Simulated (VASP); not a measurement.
SiGe, 4 atoms in the cell. Symmetry: P6_3mc, No. 186, hexagonal system. Conventional cell: a = 3.794 Å, b = 3.794 Å, c = 6.267 Å, α = 90.00°, β = 90.00°, γ = 120.00°. Within 3.1 Å of Si (site symmetry 3m) lie 4 Ge at 2.33 to 2.34 Å. Within 3.1 Å of Ge (site symmetry 3m) lie 4 Si at 2.33 to 2.34 Å. 

```yaml
Program: VASP 6.6.1
Task: single point
Functional: PBEsol
Potentials_or_basis: VASP PAW PBE potentials, release 64 (Si, Ge_d)
Cutoff: 520 eV
k_mesh: 12 × 12 × 6
Occupations: gaussian, width 0.03 eV
Spin: no spin polarisation
Dipole_correction: no
Further_INCAR_settings: ALGO = Normal; EDIFF = 1e-06; NBANDS = 26
```

Potentials or basis: VASP PAW PBE potentials, release 64 (Si, Ge_d).

The run is started by

```sh
$ cat potpaw_PBE.64/Si/POTCAR potpaw_PBE.64/Ge_d/POTCAR > POTCAR
$ mpirun -np 1 vasp_std > vasp.out
```

Hardware: 1 thread of Intel(R) Xeon(R) Platinum 8259CL CPU @ 2.50GHz (Skylake/Cascade Lake), on a shared host.

Question: How long does it take, and how much memory?

Answer: It took 100 s on 1 thread of Intel(R) Xeon(R) Platinum 8259CL CPU @ 2.50GHz (Skylake/Cascade Lake), with other jobs on the host, peak memory 0.26 GiB. Counts: scf iterations 12, k points 76.
